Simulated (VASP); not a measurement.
# Ti (Im-3m) in VASP: further runs, part 2 of 2

VASP 6.6.1. Earlier steps stand in the parts before.

## 3. Single point, PBE, collinear spin (18.80 Å³/atom)

Input file INCAR:

```
SYSTEM = Ti
PREC = Accurate
ENCUT = 520
EDIFF = 1E-6
ISMEAR = 0
SIGMA = 0.15
LREAL = .False.
LASPH = .True.
NELM = 150
ALGO = Normal
ISIF = 2
LWAVE = .False.
LCHARG = .True.
ISPIN = 2
MAGMOM = 0.9
LORBIT = 11
NUPDOWN = 0.9
LMAXMIX = 4
GGA = PE
LELF = .True.
LVHAR = .True.
NBANDS = 16
```

Input file KPOINTS:

```
Automatic mesh
0
Gamma
  22 22 22
  0 0 0
```

Input file POSCAR:

```
Ti
1.0
   -1.6751874744      1.6751874744      1.6751874744
    1.6751874744     -1.6751874744      1.6751874744
    1.6751874744      1.6751874744     -1.6751874744
Ti
1
Direct
    0.0000000000      0.0000000000      0.0000000000
```

Potentials or basis: VASP PAW PBE potentials, release 64 (Ti_sv).

Launch:

```console
cat potpaw_PBE.64/Ti_sv/POTCAR > POTCAR
mpirun -np 1 vasp_std > vasp.out
```

OUTCAR:

```text
SYSTEM = Ti
   PREC = Accurate
   ENCUT = 520
   EDIFF = 1E-6
   ISMEAR = 0
   LREAL = .False.
   LASPH = .True.
   NELM = 150
   ISIF = 2
   ISPIN = 2
   LORBIT = 11
   NUPDOWN = 0.9
   GGA = PE

 ion  position               nearest neighbor table
   1  0.000  0.000  0.000-

  LATTYP: Found a body centered cubic cell.
 ALAT       =     3.3503749488

  Lattice vectors:

 A1 = (  -1.6751874744,   1.6751874744,   1.6751874744)
 A2 = (   1.6751874744,  -1.6751874744,   1.6751874744)
 A3 = (   1.6751874744,   1.6751874744,  -1.6751874744)

Analysis of symmetry for initial positions (statically):
=====================================================================
 Subroutine PRICEL returns:
 Original cell was already a primitive cell.

 Routine SETGRP: Setting up the symmetry group for a
 body centered cubic supercell.

 Subroutine GETGRP returns: Found 48 space group operations
 (whereof 48 operations were pure point group operations)
 out of a pool of 48 trial point group operations.
[... 192 lines left out ...]
      6       7.8492      0.00000
[... 435 lines left out ...]
      5       2.4027      1.00000
      6       7.4372      0.15631
[... 8 lines left out ...]
     15      28.0772      0.00000
     16      29.7535      0.00000

 [... further k-points ...]

 spin component 2

 k-point     1 :       0.0000    0.0000    0.0000
  band No.  band energies     occupation
      1     -49.0973      1.00000
      2     -25.0361      1.00000
      3     -25.0361      1.00000
      4     -25.0361      1.00000
      5       1.8394      1.00000
      6       8.6101      0.00000
[... 435 lines left out ...]
      5       3.0176      1.00000
      6       8.1854      0.00000
[... 8 lines left out ...]
     15      28.5757      0.00000
     16      30.4404      0.00000

 [... further k-points ...]

------------------------ aborting loop because EDIFF is reached ----------------------------------------

  FORCE on cell =-STRESS in cart. coord.  units (eV):
  Direction    XX          YY          ZZ          XY          YZ          ZX
  --------------------------------------------------------------------------------------
  -------------------------------------------------------------------------------------
  Total       -0.7618513     -0.7618513     -0.7618513     -0.0000000     -0.0000000      0.0000000
  in kB      -64.9128334    -64.9128334    -64.9128334     -0.0000000     -0.0000000      0.0000000
  external PRESSURE =     -64.9128334 kB  Pullay stress =       0.0000000 kB

 VOLUME and BASIS-vectors are now :
 -----------------------------------------------------------------------------
  energy-cutoff  :      520.00
  volume of cell :       18.80
      direct lattice vectors                 reciprocal lattice vectors
    -1.675187474  1.675187474  1.675187474     0.000000000  0.298474056  0.298474056
     1.675187474 -1.675187474  1.675187474     0.298474056  0.000000000  0.298474056
     1.675187474  1.675187474 -1.675187474     0.298474056  0.298474056  0.000000000

 POSITION                                       TOTAL-FORCE (eV/Angst)
 -----------------------------------------------------------------------------------
      0.00000      0.00000      0.00000        -0.000000      0.000000     -0.000000
 -----------------------------------------------------------------------------------
    total drift:                               -0.000000     -0.000000      0.000000

  FREE ENERGIE OF THE ION-ELECTRON SYSTEM (eV)
  ---------------------------------------------------
  free  energy   TOTEN  =        -7.6912007266 eV

  energy  without entropy=       -7.6638593193  energy(sigma->0) =       -7.67753002

 total charge

# of ion       s       p       d       tot
------------------------------------------
    1        2.228   6.101   1.849  10.179

 magnetization (x)

# of ion       s       p       d       tot
------------------------------------------
    1        0.004   0.044   0.574   0.622
```

OSZICAR:

```text
N       E                     dE             d eps       ncg     rms          rms(c)
DAV:   1     0.911743412328E+02    0.91174E+02   -0.57353E+03 21160   0.845E+02
DAV:   2    -0.439360632934E+01   -0.95568E+02   -0.91492E+02 23256   0.248E+02
DAV:   3    -0.865508908435E+01   -0.42615E+01   -0.42305E+01 25264   0.523E+01
DAV:   4    -0.873887522424E+01   -0.83786E-01   -0.83753E-01 25112   0.684E+00
DAV:   5    -0.874056392081E+01   -0.16887E-02   -0.16887E-02 24712   0.875E-01    0.807E+00
DAV:   6    -0.768159721493E+01    0.10590E+01   -0.13540E+00 21752   0.165E+01    0.238E+00
DAV:   7    -0.768074692840E+01    0.85029E-03   -0.10974E-01 27456   0.309E+00    0.144E+00
DAV:   8    -0.768646131215E+01   -0.57144E-02   -0.23525E-02 21896   0.152E+00    0.887E-01
DAV:   9    -0.769086609094E+01   -0.44048E-02   -0.10450E-02 22504   0.951E-01    0.212E-01
DAV:  10    -0.769115311741E+01   -0.28703E-03   -0.11151E-03 26560   0.253E-01    0.552E-02
DAV:  11    -0.769120025446E+01   -0.47137E-04   -0.10470E-04 24128   0.847E-02    0.265E-02
DAV:  12    -0.769120254751E+01   -0.22930E-05   -0.27991E-05 23176   0.419E-02    0.917E-03
DAV:  13    -0.769120083849E+01    0.17090E-05   -0.24323E-06 26072   0.122E-02    0.304E-03
DAV:  14    -0.769120072660E+01    0.11190E-06   -0.23120E-07 13416   0.482E-03
   1 F= -.76912007E+01 E0= -.76775300E+01  d E =-.273414E-01  mag=     0.9000
```

Run time: 94 s. Hardware: 1 thread of AMD EPYC 9R45 (Zen 5), shared host; peak memory 0.23 GiB.

Results:

| Quantity | Value |
| --- | --- |
| Free energy | -7.6912 eV |
| Pressure | -6.5 GPa |
| Net moment | 0.90 μB per cell |
| Site moments | Ti +0.62 μB |
| Valence electrons inside the program's atomic spheres | Ti 10.18 |

Caveat: the cell stands under tension; the total moment is fixed, so each spin has its own Fermi level and the state may be an excited one.

## 4. Single point, PBE, collinear spin (19.58 Å³/atom)

This run uses another cell than the first one, of 19.58 Å³/atom.

Input file INCAR:

```
PREC = Accurate
ENCUT = 520
EDIFF = 1E-6
ISMEAR = 0
SIGMA = 0.15
LREAL = False
LASPH = True
NELM = 150
ALGO = Normal
ISIF = 2
LWAVE = False
LCHARG = False
ISPIN = 2
MAGMOM = 0.2
LORBIT = 11
NUPDOWN = 0.2
LMAXMIX = 4
GGA = PE
NBANDS = 16
```

Input file KPOINTS:

```
Automatic mesh
0
Gamma
  22 22 22
```

Input file POSCAR:

```
Ti
1.0
   -1.6979213348      1.6979213348      1.6979213348
    1.6979213348     -1.6979213348      1.6979213348
    1.6979213348      1.6979213348     -1.6979213348
Ti
1
Direct
    0.0000000000      0.0000000000      0.0000000000
```

Launch:

```console
cat potpaw_PBE.64/Ti_sv/POTCAR > POTCAR
mpirun -np 1 vasp_std > vasp.out
```

It took 77 s on 1 thread of AMD EPYC 9R45 (Zen 5), shared host; peak memory 0.23 GiB.

The run converged. Its results:

```
Free energy                                           : -7.6508 eV
Pressure                                              : -10.7 GPa
Net moment                                            : 0.20 μB per cell
Site moments                                          : Ti +0.14 μB
Valence electrons inside the program's atomic spheres : Ti 10.14
```

Caveat: the cell stands under tension; the total moment is fixed, so each spin has its own Fermi level and the state may be an excited one.

## 5. Single point, PBE, collinear spin (19.58 Å³/atom)

This run uses another cell than the first one, of 19.58 Å³/atom.

Input file INCAR:

```
ALGO = Fast ; EDIFF = 1E-7
ENCUT = 520 ; GGA = PE
ISIF = 2 ; ISMEAR = 0
ISPIN = 2 ; LASPH = True
LCHARG = False ; LMAXMIX = 4
LORBIT = 11 ; LREAL = False
LWAVE = False ; MAGMOM = 0.4
NBANDS = 16 ; NELM = 150
NUPDOWN = 0.4 ; PREC = Accurate
SIGMA = 0.15
```

Input file KPOINTS:

```
k-points
0
Gamma
  22 22 22
```

POSCAR is that of step 4.

Potentials or basis: VASP PAW PBE potentials, release 64 (Ti_sv).

Launch:

```console
cat potpaw_PBE.64/Ti_sv/POTCAR > POTCAR
mpirun -np 1 vasp_std > vasp.out
```

OUTCAR:

```text
EDIFF = 1E-7
   ENCUT = 520
   GGA = PE
   ISIF = 2
   ISMEAR = 0
   ISPIN = 2
   LASPH = True
   LORBIT = 11
   LREAL = False
   NELM = 150
   NUPDOWN = 0.4
   PREC = Accurate

 ion  position               nearest neighbor table
   1  0.000  0.000  0.000-

  LATTYP: Found a body centered cubic cell.
 ALAT       =     3.3958426696

  Lattice vectors:

 A1 = (  -1.6979213348,   1.6979213348,   1.6979213348)
 A2 = (   1.6979213348,  -1.6979213348,   1.6979213348)
 A3 = (   1.6979213348,   1.6979213348,  -1.6979213348)

Analysis of symmetry for initial positions (statically):
=====================================================================
 Subroutine PRICEL returns:
 Original cell was already a primitive cell.

 Routine SETGRP: Setting up the symmetry group for a
 body centered cubic supercell.

 Subroutine GETGRP returns: Found 48 space group operations
 (whereof 48 operations were pure point group operations)
 out of a pool of 48 trial point group operations.

The static configuration has the point symmetry O_h .

Analysis of symmetry for dynamics (positions and initial velocities):
=====================================================================
 Subroutine PRICEL returns:
 Original cell was already a primitive cell.

 Routine SETGRP: Setting up the symmetry group for a
 body centered cubic supercell.

 Subroutine GETGRP returns: Found 48 space group operations
 (whereof 48 operations were pure point group operations)
 out of a pool of 48 trial point group operations.

The dynamic configuration has the point symmetry O_h .

Analysis of structural, dynamic, and magnetic symmetry:
=====================================================================
 Subroutine PRICEL returns:
 Original cell was already a primitive cell.

 Routine SETGRP: Setting up the symmetry group for a
 body centered cubic supercell.

 Subroutine GETGRP returns: Found 48 space group operations
 (whereof 48 operations were pure point group operations)
 out of a pool of 48 trial point group operations.

The overall configuration has the point symmetry O_h .

 Subroutine INISYM returns: Found 48 space group operations
 (whereof 48 operations are pure point group operations),
 and found     1 'primitive' translations

----------------------------------------------------------------------------------------

                                     Primitive cell

  volume of cell :      19.5800

  direct lattice vectors                    reciprocal lattice vectors
    -1.697921335  1.697921335  1.697921335     0.000000000  0.294477718  0.294477718
     1.697921335 -1.697921335  1.697921335     0.294477718  0.000000000  0.294477718
     1.697921335  1.697921335 -1.697921335     0.294477718  0.294477718  0.000000000

  length of vectors
     2.940886019  2.940886019  2.940886019     0.416454383  0.416454383  0.416454383

  position of ions in fractional coordinates (direct lattice)
     0.000000000  0.000000000  0.000000000

  ion indices of the primitive-cell ions
   primitive index   ion index
                 1           1

----------------------------------------------------------------------------------------

 KPOINTS: k-points

Automatic generation of k-mesh.
[... 54 lines left out ...]
   NGX,Y,Z   is equivalent  to a cutoff of  13.57, 13.57, 13.57 a.u.
   NGXF,Y,Z  is equivalent  to a cutoff of  27.13, 27.13, 27.13 a.u.
 SYSTEM =  unknown system
   PREC   = accura    normal or accurate (medium, high low for compatibility)
   ISTART =      0    job   : 0-new  1-cont  2-samecut
   ICHARG =      2    charge: 1-file 2-atom 10-const
   ISPIN  =      2    spin polarized calculation?
   LNONCOLLINEAR =      F non collinear calculations
   LSORBIT =      F    spin-orbit coupling
   LASPH  =      T    aspherical Exc in radial PAW
   ENCUT  =  520.0 eV  38.22 Ry    6.18 a.u.   5.47  5.47  5.47*2*pi/ulx,y,z
   NELM   =    150;   NELMIN=  2; NELMDL= -5     # of ELM steps
   EDIFF  = 0.1E-06   stopping-criterion for ELM
   LREAL  =      F    real-space projection
   EDIFFG = 0.1E-05   stopping-criterion for IOM
   NSW    =      0    number of steps for IOM
   IBRION =     -1    ionic relax: 0-MD 1-quasi-New 2-CG
   NFREE  =      0    steps in history (QN), initial steepest desc. (CG)
   ISIF   =      2    stress and relaxation
   ISYM   =      2    0-nonsym 1-usesym 2-fastsym
   POTIM  = 0.5000    time-step for ionic-motion
   TEBEG  =    0.0;   TEEND  =   0.0 temperature during run
   PSTRESS=    0.0 pullay stress
   NELECT =      12.0000    total number of electrons
   NUPDOWN=       0.4000    fix difference up-down
   EMIN   =  10.00;   EMAX   =-10.00  energy-range for DOS
   EFERMI =   0.00;   METHOD = LEGACY
   ISMEAR =     0;   SIGMA  =   0.15  broadening in eV -4-tet -1-fermi 0-gaus
   EFERMI_NEDOS =   21; number of points for ismear=-14 and -15
   IALGO  =     68    algorithm
   IMIX   =      4    mixing-type and parameters
     AMIX     =   0.40;   BMIX     =  1.00
     AMIX_MAG =   1.60;   BMIX_MAG =  1.00
  volume/ion in A,a.u.               =      19.58       132.13
  Fermi-wavevector in a.u.,A,eV,Ry     =   1.390585  2.627825 26.309966  1.933728
  Thomas-Fermi vector in A             =   2.514506
   LORBIT       =     11    0 simple, 1 ext, 2 COOP (PROOUT), +10 PAW based schemes
   GGA     = PE    functional components
   LHFCALC =     F    Hartree Fock is set to
   AEXX    =    0.0000 exact exchange contribution
   IVDW    =     0    specifies the selected vdW correction
   LEPSILON=     F    determine dielectric tensor
   LRPA    =     F    only Hartree local field effects (RPA)
 spin polarized calculation
 RMM-DIIS sequential band-by-band and
 Gauss-broadening in eV      SIGMA  =   0.15
  energy-cutoff  :      520.00
  volume of cell :       19.58
 maximum number of plane-waves:       543
 NGX is ok and might be reduce to    24

 number of electron      11.9999996 magnetization       0.4000000

 Free energy of the ion-electron system (eV)
  ---------------------------------------------------
  ext. energy  EPLUGINS =         0.00000000
  ---------------------------------------------------
  free energy    TOTEN  =        -7.65107119 eV

  energy without entropy =       -7.61929382  energy(sigma->0) =       -7.63518251

 E-fermi :   6.9084     XC(G=0): -10.9399

 val. band max:        6.9045394355   @ k =  -0.4091   0.4091   0.0455
 cond. band min:       6.9052926139   @ k =  -0.2727   0.3182   0.1364
 fundamental gap:      0.0007531784
 Fermi energy:         6.9045589967

 spin component 1

 k-point     1 :       0.0000    0.0000    0.0000
  band No.  band energies     occupation
      1     -49.9969      1.00000
      2     -25.9679      1.00000
      3     -25.9679      1.00000
      4     -25.9679      1.00000
      5       1.0983      1.00000
      6       7.6109      0.00000
[... 435 lines left out ...]
      5       2.2386      1.00000
      6       7.2213      0.00141
[... 8 lines left out ...]
     15      27.2928      0.00000
     16      28.8268      0.00000

 [... further k-points ...]

 spin component 2

 k-point     1 :       0.0000    0.0000    0.0000
  band No.  band energies     occupation
      1     -49.7467      1.00000
      2     -25.7178      1.00000
      3     -25.7178      1.00000
      4     -25.7178      1.00000
      5       1.3628      1.00000
      6       7.9485      0.00000
[... 435 lines left out ...]
      5       2.5029      1.00000
      6       7.5530      0.00000
[... 8 lines left out ...]
     15      27.5072      0.00000
     16      29.1231      0.00000

 [... further k-points ...]

------------------------ aborting loop because EDIFF is reached ----------------------------------------

  FORCE on cell =-STRESS in cart. coord.  units (eV):
  Direction    XX          YY          ZZ          XY          YZ          ZX
  --------------------------------------------------------------------------------------
  -------------------------------------------------------------------------------------
  Total       -1.2861098     -1.2861098     -1.2861098      0.0000000      0.0000000     -0.0000000
  in kB     -105.2388129   -105.2388129   -105.2388129      0.0000000      0.0000000     -0.0000000
  external PRESSURE =    -105.2388129 kB  Pullay stress =       0.0000000 kB

 VOLUME and BASIS-vectors are now :
 -----------------------------------------------------------------------------
  energy-cutoff  :      520.00
  volume of cell :       19.58
      direct lattice vectors                 reciprocal lattice vectors
    -1.697921335  1.697921335  1.697921335     0.000000000  0.294477718  0.294477718
     1.697921335 -1.697921335  1.697921335     0.294477718  0.000000000  0.294477718
     1.697921335  1.697921335 -1.697921335     0.294477718  0.294477718  0.000000000

 POSITION                                       TOTAL-FORCE (eV/Angst)
 -----------------------------------------------------------------------------------
      0.00000      0.00000      0.00000        -0.000000      0.000000      0.000000
 -----------------------------------------------------------------------------------
    total drift:                               -0.000000      0.000000      0.000000

  FREE ENERGIE OF THE ION-ELECTRON SYSTEM (eV)
  ---------------------------------------------------
  free  energy   TOTEN  =        -7.6510711931 eV

  energy  without entropy=       -7.6192938216  energy(sigma->0) =       -7.63518251

 total charge

# of ion       s       p       d       tot
------------------------------------------
    1        2.221   6.092   1.826  10.139

 magnetization (x)

# of ion       s       p       d       tot
------------------------------------------
    1        0.002   0.018   0.255   0.275
```

Wall time 2.3 min (1 thread of AMD EPYC 9R45 (Zen 5), shared host); peak memory 0.23 GiB.

Results:

```yaml
Free_energy: -7.6511 eV
Pressure: -10.5 GPa
Net_moment: 0.40 μB per cell
Site_moments: Ti +0.28 μB
Valence_electrons_inside_the_program's_atomic_spheres: Ti 10.14
```

Caveat: the cell stands under tension; the total moment is fixed, so each spin has its own Fermi level and the state may be an excited one.

## 6. Overview

```csv
fixed moment (μB),cell,pressure (GPa),moment (μB)
0.7,"a = 2.902 Å, angles 109.5°, 1 atom",-7.0,0.70
0.9,"a = 2.902 Å, angles 109.5°, 1 atom",-6.5,0.90
0.2,"a = 2.941 Å, angles 109.5°, 1 atom",-10.7,0.20
0.4,"a = 2.941 Å, angles 109.5°, 1 atom",-10.5,0.40
```

Alike in all rows: task single point; level PBE; potentials or basis VASP PAW PBE potentials, release 64 (Ti_sv); spin collinear; k mesh 22 × 22 × 22; cutoff (eV) 520; smearing gaussian 0.15 eV.

Caveats: the cell stands under tension; the total moment is fixed, so each spin has its own Fermi level and the state may be an excited one.

Total energies depend on the potentials used, so only differences within one code and one set of settings carry meaning.
